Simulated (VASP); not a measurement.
Runs of VASP 6.6.1 on BaTe. Symmetry: F-43m, No. 216, cubic system. The conventional cell has a = 7.828 Å, b = 7.828 Å, c = 7.828 Å, α = 90.00°, β = 90.00°, γ = 90.00°. Ba (site symmetry -43m) has 4 Te at 3.39 Å within 4.5 Å. Within 4.5 Å of Te (site symmetry -43m) lie 4 Ba at 3.39 Å. 

```tsv
level	potentials or basis	grid for exact exchange (PRECFOCK)	share of exact exchange	screening parameter	gap on the mesh (eV)	pressure (GPa)
PBE	VASP PAW PBE potentials, release 64 (Ba_sv, Te)	-	-	-	2.58	0.2
r2SCAN	VASP PAW PBE potentials, release 64 (Ba_sv, Te)	-	-	-	(b)	0.2
LDA	VASP PAW LDA potentials, release 64 (Ba_sv, Te)	-	-	-	(a)	-1.3
HSE06	VASP PAW PBE potentials, release 64 (Ba_sv, Te)	Normal	0.25	0.2079 1/Å	3.29	0.0
```

Alike in all rows: task single point; no spin polarisation; cell as given; k mesh 4 × 4 × 4; cutoff (eV) 520; smearing gaussian 0.01 eV.

**Question.** Estimate the missing entries.

**Answer.** (a) 2.31; (b) 2.95.

Caveats: the structure was generated, so it needn't be the stable form of BaTe; spin-orbit coupling is left out, which moves the levels of the heavy elements; the PAW data sets were made with another functional, which shifts forces and pressure a little (at least some runs).

A k mesh can miss the band edges, and the runs leave out spin-orbit coupling on Ba, Te.

Wall times with 2 atoms in the input: LDA single point, 14 s; PBE single point, 18 s; r2SCAN single point, 78 s; HSE06 single point, 6.6 min. They ran on one MPI rank of Intel Xeon Platinum 8488C (Sapphire Rapids). Launch command: `mpirun -np 1 vasp_std > vasp.out`. The times give a sense of scale, and aren't a controlled comparison. The hosts were shared with other jobs.
